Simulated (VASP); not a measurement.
# Br: single point with PBE

Crystal: Br.

```
Br
1.0
    -1.42349    1.42349    3.57752
     1.42349   -1.42349    3.57752
     1.42349    1.42349   -3.57752
Br
1
Direct
  0.00000 0.00000 0.00000
```

```yaml
Program: VASP 6.6.1
Task: single point
Functional: PBE
Potentials_or_basis: VASP PAW PBE potentials, release 64 (Br)
Cutoff: 500 eV
k_mesh: 13 × 13 × 13
Occupations: gaussian, width 0.05 eV
Spin: no spin polarisation
Dipole_correction: no
Further_INCAR_settings: ALGO = Normal; EDIFF = 1e-06; NBANDS = 10
```

```json
{
 "Pressure": "1.4 GPa",
 "Band gap on the k mesh": "zero (an odd number of electrons rules out a gap without spin polarisation)"
}
```

Stress tensor (GPa, compression positive):
```
1.24 0.00 0.00
0.00 1.24 0.00
0.00 0.00 1.69
```

Levels at points of the mesh, in eV from the Fermi level:
| k point | band 1 | band 2 | band 3 | band 4 | band 5 | band 6 | band 7 | band 8 |
| --- | --- | --- | --- | --- | --- | --- | --- | --- |
| (0.00, 0.00, 0.00) | -16.30 | -2.33 | 0.92 | 0.92 | 5.41 | 9.80 | 10.29 | 15.86 |

Wall time 64 s on 1 thread of Intel(R) Xeon(R) Platinum 8259CL CPU @ 2.50GHz (Skylake/Cascade Lake) (shared host), peak memory 0.2 GiB.

Caveat: an odd number of electrons without spin polarisation forces a metal; a magnetic or distorted state may lie lower.
